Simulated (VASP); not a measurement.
# AlIr (Pm-3m) in VASP: relaxation of cell and atoms with LDA

Aim: the relaxation of cell and atoms of AlIr with LDA.

All numbers are computed with VASP 6.6.1; they aren't measurements. Logs are shortened: lines on timing, memory, paths and dates and some standing lists are left out, and cuts for length are marked.

## 1. The cell of the first run

It takes space group Pm-3m (No. 221, cubic). The conventional cell has a = 2.970 Å, b = 2.970 Å, c = 2.970 Å, α = 90.00°, β = 90.00°, γ = 90.00°. Ir (site symmetry m-3m) has 8 Al at 2.57 Å and 6 Ir at 2.97 Å within 3.4 Å. Al (site symmetry m-3m) has 8 Ir at 2.57 Å and 6 Al at 2.97 Å within 3.4 Å.

## 2. Relaxation of cell and atoms, LDA

The input, INCAR:

```
SYSTEM = AlIr
ALGO     = Normal         ! electronic algorithm
EDIFF    = 1E-7           ! SCF threshold, eV
EDIFFG   = -0.002         ! ionic threshold
ENCUT    = 500            ! plane-wave cutoff, eV
GGA_COMPAT= .False.      
IBRION   = 2              ! ionic algorithm
ISIF     = 3              ! what is computed and relaxed
ISMEAR   = 0              ! smearing method
LASPH    = .True.         ! aspherical terms in the spheres
LCHARG   = .False.        ! write CHGCAR
LREAL    = .False.        ! projectors in reciprocal space
LWAVE    = .False.        ! write WAVECAR
NELM     = 120            ! most SCF steps
NELMIN   = 4            
NSW      = 100            ! ionic steps
PREC     = Accurate       ! precision mode
SIGMA    = 0.1            ! smearing width, eV
```

The input, KPOINTS:

```
k-points
0
Gamma
  14 14 14
  0 0 0
```

The input, POSCAR:

```
AlIr
1.0
    2.9700000000      0.0000000000      0.0000000000
    0.0000000000      2.9700000000      0.0000000000
    0.0000000000      0.0000000000      2.9700000000
Ir Al
1 1
Direct
    0.0000000000      0.0000000000      0.0000000000
    0.5000000000      0.5000000000      0.5000000000
```

Potentials or basis: VASP PAW LDA potentials, release 64 (Ir, Al).

Run with:

```sh
cat potpaw_LDA.64/Ir/POTCAR potpaw_LDA.64/Al/POTCAR > POTCAR
mpirun -np 1 vasp_std > vasp.out
```

OUTCAR:

```text
SYSTEM = AlIr
   EDIFF = 1E-7
   EDIFFG = -0.002
   ENCUT = 500
   IBRION = 2
   ISIF = 3
   ISMEAR = 0
   LASPH = .True.
   LREAL = .False.
   NELM = 120
   NELMIN = 4
   NSW = 100
   PREC = Accurate

 ion  position               nearest neighbor table
   1  0.000  0.000  0.000-   2 2.57   2 2.57   2 2.57   2 2.57   2 2.57   2 2.57   2 2.57   2 2.57

   2  0.500  0.500  0.500-   1 2.57   1 2.57   1 2.57   1 2.57   1 2.57   1 2.57   1 2.57   1 2.57

  LATTYP: Found a simple cubic cell.
 ALAT       =     2.9700000000

  Lattice vectors:

 A1 = (   2.9700000000,   0.0000000000,   0.0000000000)
 A2 = (   0.0000000000,   2.9700000000,   0.0000000000)
 A3 = (   0.0000000000,   0.0000000000,   2.9700000000)

Analysis of symmetry for initial positions (statically):
=====================================================================
 Subroutine PRICEL returns:
 Original cell was already a primitive cell.

 Routine SETGRP: Setting up the symmetry group for a
 simple cubic supercell.

 Subroutine GETGRP returns: Found 48 space group operations
 (whereof 48 operations were pure point group operations)
 out of a pool of 48 trial point group operations.

The static configuration has the point symmetry O_h .

Analysis of symmetry for dynamics (positions and initial velocities):
=====================================================================
 Subroutine PRICEL returns:
 Original cell was already a primitive cell.

 Routine SETGRP: Setting up the symmetry group for a
 simple cubic supercell.

 Subroutine GETGRP returns: Found 48 space group operations
 (whereof 48 operations were pure point group operations)
 out of a pool of 48 trial point group operations.

The dynamic configuration has the point symmetry O_h .

 Subroutine INISYM returns: Found 48 space group operations
 (whereof 48 operations are pure point group operations),
 and found     1 'primitive' translations

----------------------------------------------------------------------------------------

                                     Primitive cell

  volume of cell :      26.1981

  direct lattice vectors                    reciprocal lattice vectors
     2.970000000  0.000000000  0.000000000     0.336700337  0.000000000  0.000000000
     0.000000000  2.970000000  0.000000000     0.000000000  0.336700337  0.000000000
     0.000000000  0.000000000  2.970000000     0.000000000  0.000000000  0.336700337

  length of vectors
     2.970000000  2.970000000  2.970000000     0.336700337  0.336700337  0.336700337

  position of ions in fractional coordinates (direct lattice)
     0.000000000  0.000000000  0.000000000
     0.500000000  0.500000000  0.500000000

  ion indices of the primitive-cell ions
   primitive index   ion index
                 1           1
                 2           2

----------------------------------------------------------------------------------------

 KPOINTS: k-points

Automatic generation of k-mesh.
 Grid dimensions read from file:
 generate k-points for:   14   14   14

 Generating k-lattice:

  Cartesian coordinates                     Fractional coordinates (reciprocal lattice)
     0.024050024  0.000000000  0.000000000     0.071428571  0.000000000  0.000000000
     0.000000000  0.024050024  0.000000000     0.000000000  0.071428571  0.000000000
     0.000000000  0.000000000  0.024050024     0.000000000  0.000000000  0.071428571

  Length of vectors
     0.024050024  0.024050024  0.024050024

  Shift w.r.t. Gamma in fractional coordinates (k-lattice)
     0.000000000  0.000000000  0.000000000

 Subroutine IBZKPT returns following result:
 ===========================================

 Found    120 irreducible k-points:

 Following reciprocal coordinates:
            Coordinates               Weight
  0.000000  0.000000  0.000000      1.000000
  0.071429  0.000000  0.000000      6.000000
  0.142857  0.000000  0.000000      6.000000
  0.214286  0.000000  0.000000      6.000000
  0.285714  0.000000  0.000000      6.000000
  0.357143  0.000000  0.000000      6.000000
[... 16 lines left out ...]
  0.285714  0.214286  0.000000     24.000000
  0.357143  0.214286  0.000000     24.000000
 [... further k-points ...]
   k-points           NKPTS =    120   k-points in BZ     NKDIM =    120   number of bands    NBANDS=     10
   number of dos      NEDOS =    301   number of ions     NIONS =      2
   total plane-waves  NPLWV =  13824
   dimension x,y,z NGX =    24 NGY =   24 NGZ =   24
   dimension x,y,z NGXF=    48 NGYF=   48 NGZF=   48
   ions per type =               1   1
   NGX,Y,Z   is equivalent  to a cutoff of  13.43, 13.43, 13.43 a.u.
   NGXF,Y,Z  is equivalent  to a cutoff of  26.87, 26.87, 26.87 a.u.
 SYSTEM =  AlIr
   PREC   = accura    normal or accurate (medium, high low for compatibility)
   ISTART =      0    job   : 0-new  1-cont  2-samecut
   ICHARG =      2    charge: 1-file 2-atom 10-const
   ISPIN  =      1    spin polarized calculation?
   LNONCOLLINEAR =      F non collinear calculations
   LSORBIT =      F    spin-orbit coupling
   LASPH  =      T    aspherical Exc in radial PAW
   ENCUT  =  500.0 eV  36.75 Ry    6.06 a.u.   5.41  5.41  5.41*2*pi/ulx,y,z
   NELM   =    120;   NELMIN=  4; NELMDL= -5     # of ELM steps
   EDIFF  = 0.1E-06   stopping-criterion for ELM
   LREAL  =      F    real-space projection
   EDIFFG = -.2E-02   stopping-criterion for IOM
   NSW    =    100    number of steps for IOM
   IBRION =      2    ionic relax: 0-MD 1-quasi-New 2-CG
   NFREE  =      1    steps in history (QN), initial steepest desc. (CG)
   ISIF   =      3    stress and relaxation
   ISYM   =      2    0-nonsym 1-usesym 2-fastsym
   POTIM  = 0.5000    time-step for ionic-motion
   TEBEG  =    0.0;   TEEND  =   0.0 temperature during run
   PSTRESS=    0.0 pullay stress
   NELECT =      12.0000    total number of electrons
   NUPDOWN=      -1.0000    fix difference up-down
   EMIN   =  10.00;   EMAX   =-10.00  energy-range for DOS
   EFERMI =   0.00;   METHOD = LEGACY
   ISMEAR =     0;   SIGMA  =   0.10  broadening in eV -4-tet -1-fermi 0-gaus
   EFERMI_NEDOS =   21; number of points for ismear=-14 and -15
   IALGO  =     38    algorithm
   IMIX   =      4    mixing-type and parameters
     AMIX     =   0.40;   BMIX     =  1.00
     AMIX_MAG =   1.60;   BMIX_MAG =  1.00
  volume/ion in A,a.u.               =      13.10        88.40
  Fermi-wavevector in a.u.,A,eV,Ry     =   1.261960  2.384758 21.667851  1.592542
  Thomas-Fermi vector in A             =   2.395392
   LORBIT       =      0    0 simple, 1 ext, 2 COOP (PROOUT), +10 PAW based schemes
   GGA     = CA    functional components
   LHFCALC =     F    Hartree Fock is set to
   AEXX    =    0.0000 exact exchange contribution
   IVDW    =     0    specifies the selected vdW correction
   LEPSILON=     F    determine dielectric tensor
   LRPA    =     F    only Hartree local field effects (RPA)
 conjugate gradient relaxation of ions
 non-spin polarized calculation
 Gauss-broadening in eV      SIGMA  =   0.10
  energy-cutoff  :      500.00
  volume of cell :       26.20
 maximum number of plane-waves:       691
 NGX is ok and might be reduce to    24

--------------------------------------- Ionic step        1  -------------------------------------------

 number of electron      12.0000000 magnetization

 Free energy of the ion-electron system (eV)
  ---------------------------------------------------
  ext. energy  EPLUGINS =         0.00000000
  ---------------------------------------------------
  free energy    TOTEN  =       -16.45915450 eV

  energy without entropy =      -16.45727409  energy(sigma->0) =      -16.45821430

------------------------ aborting loop because EDIFF is reached ----------------------------------------

  FORCE on cell =-STRESS in cart. coord.  units (eV):
  Direction    XX          YY          ZZ          XY          YZ          ZX
  --------------------------------------------------------------------------------------
  -------------------------------------------------------------------------------------
  Total        0.1723899      0.1723899      0.1723899      0.0000000      0.0000000     -0.0000000
  in kB       10.5427318     10.5427318     10.5427318      0.0000000      0.0000000     -0.0000000
  external PRESSURE =      10.5427318 kB  Pullay stress =       0.0000000 kB

 VOLUME and BASIS-vectors are now :
 -----------------------------------------------------------------------------
  energy-cutoff  :      500.00
  volume of cell :       26.20
      direct lattice vectors                 reciprocal lattice vectors
     2.970000000  0.000000000  0.000000000     0.336700337  0.000000000  0.000000000
     0.000000000  2.970000000  0.000000000     0.000000000  0.336700337  0.000000000
     0.000000000  0.000000000  2.970000000     0.000000000  0.000000000  0.336700337
[... 37 lines left out ...]
 POSITION                                       TOTAL-FORCE (eV/Angst)
 -----------------------------------------------------------------------------------
      0.00000      0.00000      0.00000        -0.000000      0.000000      0.000000
      1.49118      1.49118      1.49118         0.000000     -0.000000      0.000000
 -----------------------------------------------------------------------------------
    total drift:                               -0.000000      0.000000      0.000000

  FREE ENERGIE OF THE ION-ELECTRON SYSTEM (eV)
  ---------------------------------------------------
  free  energy   TOTEN  =       -16.4579737907 eV

  energy  without entropy=      -16.4560422717  energy(sigma->0) =      -16.45700803

--------------------------------------- Ionic step        3  -------------------------------------------

 number of electron      12.0000000 magnetization

 Free energy of the ion-electron system (eV)
  ---------------------------------------------------
  ext. energy  EPLUGINS =         0.00000000
  ---------------------------------------------------
  free energy    TOTEN  =       -16.45949480 eV

  energy without entropy =      -16.45760089  energy(sigma->0) =      -16.45854784

 E-fermi :  11.0706     XC(G=0): -12.9064

 val. band max:       11.0419417956   @ k =   0.5000   0.4286   0.1429
 cond. band min:      11.0842117385   @ k =   0.5000   0.3571   0.0000
 fundamental gap:      0.0422699429
 Fermi energy:        11.0705763406

 k-point     1 :       0.0000    0.0000    0.0000
  band No.  band energies     occupation
      1      -1.4235      2.00000
      2       4.9929      2.00000
      3       4.9929      2.00000
      4       9.1887      2.00000
      5       9.1887      2.00000
      6       9.1887      2.00000
      7      15.3064      0.00000
      8      15.3064      0.00000
      9      15.3064      0.00000
     10      21.0270      0.00000

 k-point     2 :       0.0714    0.0000    0.0000
  band No.  band energies     occupation
      1      -1.3185      2.00000
      2       5.0277      2.00000
      3       5.0380      2.00000
      4       9.0481      2.00000
      5       9.0481      2.00000
      6       9.2027      2.00000
      7      14.7916      0.00000
      8      15.5224      0.00000
      9      15.5224      0.00000
     10      20.7490      0.00000
[... 274 lines left out ...]
 k-point    24 :       0.3571    0.2143    0.0000
  band No.  band energies     occupation
      1       1.6873      2.00000
      2       4.6616      2.00000
      3       6.1452      2.00000
      4       7.1845      2.00000
      5       7.6463      2.00000
      6       8.5917      2.00000
      7      11.8085      0.00000
      8      15.4397      0.00000
      9      18.3413      0.00000
     10      20.2594      0.00000

 [... further k-points ...]

------------------------ aborting loop because EDIFF is reached ----------------------------------------

  FORCE on cell =-STRESS in cart. coord.  units (eV):
  Direction    XX          YY          ZZ          XY          YZ          ZX
  --------------------------------------------------------------------------------------
  -------------------------------------------------------------------------------------
  Total       -0.0006454     -0.0006454     -0.0006454      0.0000000     -0.0000000      0.0000000
  in kB       -0.0393153     -0.0393153     -0.0393153      0.0000000     -0.0000000      0.0000000
  external PRESSURE =      -0.0393153 kB  Pullay stress =       0.0000000 kB

 VOLUME and BASIS-vectors are now :
 -----------------------------------------------------------------------------
  energy-cutoff  :      500.00
  volume of cell :       26.30
      direct lattice vectors                 reciprocal lattice vectors
     2.973957723 -0.000000000 -0.000000000     0.336252258 -0.000000000  0.000000000
     0.000000000  2.973957723  0.000000000     0.000000000  0.336252258 -0.000000000
    -0.000000000  0.000000000  2.973957723     0.000000000 -0.000000000  0.336252258

 POSITION                                       TOTAL-FORCE (eV/Angst)
 -----------------------------------------------------------------------------------
      0.00000      0.00000      0.00000        -0.000000      0.000000      0.000000
      1.48698      1.48698      1.48698         0.000000     -0.000000      0.000000
 -----------------------------------------------------------------------------------
    total drift:                               -0.000000      0.000000      0.000000

  FREE ENERGIE OF THE ION-ELECTRON SYSTEM (eV)
  ---------------------------------------------------
  free  energy   TOTEN  =       -16.4594948008 eV

  energy  without entropy=      -16.4576008863  energy(sigma->0) =      -16.45854784

 reached required accuracy - stopping structural energy minimisation
```

Run time: 45 s. Hardware: 1 thread of Intel Xeon 8481C, shared host; peak memory 0.17 GiB.

What came out:

```yaml
Free_energy: -16.4595 eV
Relaxed_volume: 13.15 Å³/atom
Relaxed_cell: a = 2.974 Å, b = 2.974 Å, c = 2.974 Å, α = 90.00°, β = 90.00°, γ = 90.00°
Space_group_after_relaxing_to_0.1_Å: Pm-3m (No. 221)
Energy_gained_by_relaxing: 0.2 meV/atom
Ionic_steps: 3
Pressure_after_relaxing: 0.0 GPa
Band_gap_on_the_k_mesh: zero (bands 6 and 7 overlap by 1.53 eV)
```

Step by step:
```tsv
step	energy change (eV)	largest force (eV/Å)	pressure (GPa)	volume (Å³)
1	0.0000	0.0000	1.05	26.20
2	0.0012	0.0000	-2.16	26.53
3	-0.0003	0.0000	0.00	26.30
```

Final structure:
```cif
data_structure
_symmetry_space_group_name_H-M 'P 1'
_symmetry_Int_Tables_number 1
_cell_length_a 2.9740
_cell_length_b 2.9740
_cell_length_c 2.9740
_cell_angle_alpha 90.000
_cell_angle_beta 90.000
_cell_angle_gamma 90.000
_cell_volume 26.30
loop_
_atom_site_label
_atom_site_type_symbol
_atom_site_fract_x
_atom_site_fract_y
_atom_site_fract_z
_atom_site_occupancy
Ir1 Ir 0.00000 0.00000 0.00000 1
Al1 Al 0.50000 0.50000 0.50000 1
```

Levels at points of the mesh, in eV from the Fermi level:
```tsv
k point	band 3	band 4	band 5	band 6	band 7	band 8	band 9	band 10
(0.00, 0.00, 0.00)	-6.08	-1.88	-1.88	-1.88	4.24	4.24	4.24	9.96
(0.50, 0.00, 0.00)	-5.28	-3.87	-3.87	-1.59	0.21	5.90	9.16	9.16
(0.50, 0.50, 0.00)	-3.41	-3.41	-3.33	-3.33	-0.31	2.26	5.23	9.02
(0.50, 0.50, 0.50)	-6.98	-0.20	-0.20	0.98	1.99	1.99	1.99	6.67
```

Caveat: spin-orbit coupling is left out, which moves the levels of the heavy elements.

The gap in the log of VASP goes by the Fermi energy; the results here count the filled bands.